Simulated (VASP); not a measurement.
A run of VASP 6.6.1:

The input INCAR:

```
PREC = Accurate ; ENCUT = 520
EDIFF = 1E-6 ; ISMEAR = 0
SIGMA = 0.01 ; LREAL = F
LASPH = T ; NELM = 100
ALGO = Normal ; ISIF = 2
LWAVE = F ; LCHARG = T
GGA = PS ; LELF = T
LVHAR = T ; NBANDS = 19
```

File KPOINTS:

```
Automatic mesh
0
Gamma
  8 8 8
```

File POSCAR:

```
NaHF2
1.0
    1.7530425643      1.0198545608      4.5841540256
   -1.7251357656      1.0111591150      4.5754585798
    0.0064229224     -1.9966839547      4.5722758257
Na H F
1 1 2
Direct
    0.0000000000      0.0000000000      0.0000000000
    0.5000000000      0.5000000000      0.5000000000
    0.4152395631      0.4167100682      0.4185045117
    0.5847604369      0.5832899318      0.5814954883
```

Potentials or basis: VASP PAW PBE potentials, release 64 (Na_pv, H, F).

Command:

```console
$ cat potpaw_PBE.64/Na_pv/POTCAR potpaw_PBE.64/H/POTCAR potpaw_PBE.64/F/POTCAR > POTCAR
$ mpirun -np 1 vasp_std > vasp.out
```

Hardware: 1 thread of Intel Xeon 6975P-C, on a shared host.

Task: Estimate the wall time of this run.

Result: It took 6.2 min on 1 thread of Intel Xeon 6975P-C, on a shared host, peak memory 0.38 GiB. Counts: scf iterations 13, k points 260.
